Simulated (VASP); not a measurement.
Here is a VASP 6.6.1 calculation.

File INCAR:

```
SYSTEM = FeCo
PREC = Accurate
ENCUT = 600
EDIFF = 1E-8
ISMEAR = 0
SIGMA = 0.2
LREAL = .FALSE.
LASPH = .TRUE.
NELM = 200
ALGO = Normal
ISIF = 2
LWAVE = .FALSE.
LCHARG = .TRUE.
ISPIN = 2
MAGMOM = -3.08 -2.01
LORBIT = 11
LMAXMIX = 4
GGA = PE
NBANDS = 20
IBRION = 8
NSW = 1
GGA_COMPAT = .FALSE.
KPAR = 4
```

The input KPOINTS:

```
regular mesh
0
G
  20 20 20
  0 0 0
```

Contents of POSCAR:

```
FeCo
1.0
    2.8446392692      0.0000000000      0.0000000000
    0.0000000000      2.8446392692      0.0000000000
    0.0000000000      0.0000000000      2.8446392692
Fe Co
1 1
Direct
    0.5000000000      0.5000000000      0.5000000000
    0.0000000000      0.0000000000      0.0000000000
```

Potentials or basis: VASP PAW PBE potentials, release 64 (Fe, Co).

Command:

```console
$ cat potpaw_PBE.64/Fe/POTCAR potpaw_PBE.64/Co/POTCAR > POTCAR
$ mpirun -np 4 vasp_std > vasp.out
```

(1) Estimate the highest phonon frequency at Γ.

(2) What does it give for the site moments?

(3) Predict the net moment.

## Answers

(1) 240 cm⁻¹.

(2) Fe -2.76; Co -1.75 μB.

(3) -4.50 μB per cell.

Timing: the PBE phonon run behind this took 5.1 min of wall time on 4 MPI ranks of Intel Xeon 6975P-C (Granite Rapids). The host was shared with other jobs.
